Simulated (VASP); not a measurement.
Runs of VASP 6.6.1 on NbC. The structure is that of space group Fm-3m (No. 225), or close to it. The cells are those of the table. 

```csv
level,spin,cell,k mesh,cutoff (eV),grid for exact exchange (PRECFOCK),share of exact exchange,gap on the mesh (eV),pressure (GPa)
HF,off,"a = 3.202 Å, angles 60.0°, 2 atoms",5 × 5 × 5,520,Normal,1,none,-10.1
BLYP,off,"a = 3.160 Å, angles 60.0°, 2 atoms",10 × 10 × 10,600,-,-,none,13.9
PBE,"non-collinear, zero start, SOC","a = 3.160 Å, angles 60.0°, 2 atoms",7 × 7 × 7,600,-,-,-,(b)
HF,off,"a = 3.160 Å, angles 60.0°, 2 atoms",6 × 6 × 6,520,Normal,1,none,(a)
r2SCAN50,off,"a = 2.934 Å, angles 60.0°, 2 atoms",6 × 6 × 6,580,Normal,0.5,none,101.7
HF,off,"a = 3.222 Å, angles 60.0°, 2 atoms",5 × 5 × 5,520,Normal,1,none,-15.7
```

Alike in all rows: task single point; potentials or basis VASP PAW PBE potentials, release 64 (Nb_sv, C); smearing fermi-dirac 0.05 eV.

Question: Estimate the missing entries.

Answer: (a) 3.3; (b) 2.7.

Caveats: some runs use coarse meshes; the PAW data sets were made with another functional, which shifts forces and pressure a little (at least some runs); an odd number of electrons without spin polarisation forces a metal (at least some runs); a magnetic or distorted state may lie lower (at least some runs); the cell stands under pressure (at least some runs).

A k mesh can miss the band edges, and rows without SOC leave out spin-orbit coupling on Nb.

A gap of «none» marks levels without a gap at the run's occupations.

Wall times with 2 atoms in the input: BLYP single point, 44 s; PBE single point with spin-orbit coupling, 61 s; r2SCAN50 single point, 20 min; HF single point (3 runs), 25 to 68 min each. They ran on one MPI rank of various AMD EPYC and Intel Xeon processors. Launch command of the longest: `mpirun -np 1 vasp_std > vasp.out`. Each time covers all that its run computed. The hosts were shared with other jobs.
